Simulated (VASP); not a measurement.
Write the native input for VASP 6.6.1 that does the following.

```yaml
Task: single point
Functional: PBE
Potentials_or_basis: VASP PAW PBE potentials, release 64 (Si, B)
Cutoff: 500 eV
k_mesh: 4 × 4 × 4
Occupations: gaussian, width 0.1 eV
Spin: no spin polarisation
Dipole_correction: no
Further_INCAR_settings: ALGO = Normal; EDIFF = 1e-06; NBANDS = 24
```

The structure of Si3B5 lies in POSCAR:

```
Si3B5
1.0
    4.5241676305      0.0000000000      0.0000000000
    0.0000000000      4.5241676305      0.0000000000
    0.0000000000      0.0000000000      4.5241676305
Si B
3 5
Direct
    0.5000000000      0.5000000000      0.0000000000
    0.5000000000      0.0000000000      0.5000000000
    0.0000000000      0.5000000000      0.5000000000
    0.0000000000      0.0000000000      0.0000000000
    0.2191801908      0.7808198092      0.7808198092
    0.7808198092      0.2191801908      0.7808198092
    0.7808198092      0.7808198092      0.2191801908
    0.2191801908      0.2191801908      0.2191801908
```

One way to write it, as run:

INCAR

```
ALGO = Normal
EDIFF = 1E-6
ENCUT = 500
GGA = PE
GGA_COMPAT = False
ISIF = 2
ISMEAR = 0
LASPH = True
LCHARG = False
LREAL = False
LWAVE = False
NBANDS = 24
NELM = 120
PREC = Accurate
SIGMA = 0.1
```

KPOINTS

```
k-points
0
Gamma
  4 4 4
```

Potentials or basis: VASP PAW PBE potentials, release 64 (Si, B).

Launch:

```console
$ cat potpaw_PBE.64/Si/POTCAR potpaw_PBE.64/B/POTCAR > POTCAR
$ mpirun -np 1 vasp_std > vasp.out
```

It gave:

```
Pressure               : 0.3 GPa
Largest force          : 0.008 eV/Å
Band gap on the k mesh : zero (an odd number of electrons rules out a gap without spin polarisation)
```

Caveat: an odd number of electrons without spin polarisation forces a metal; a magnetic or distorted state may lie lower.

It took 21 s on 1 thread of Intel Xeon 8481C, with other jobs on the host, peak memory 0.2 GiB.
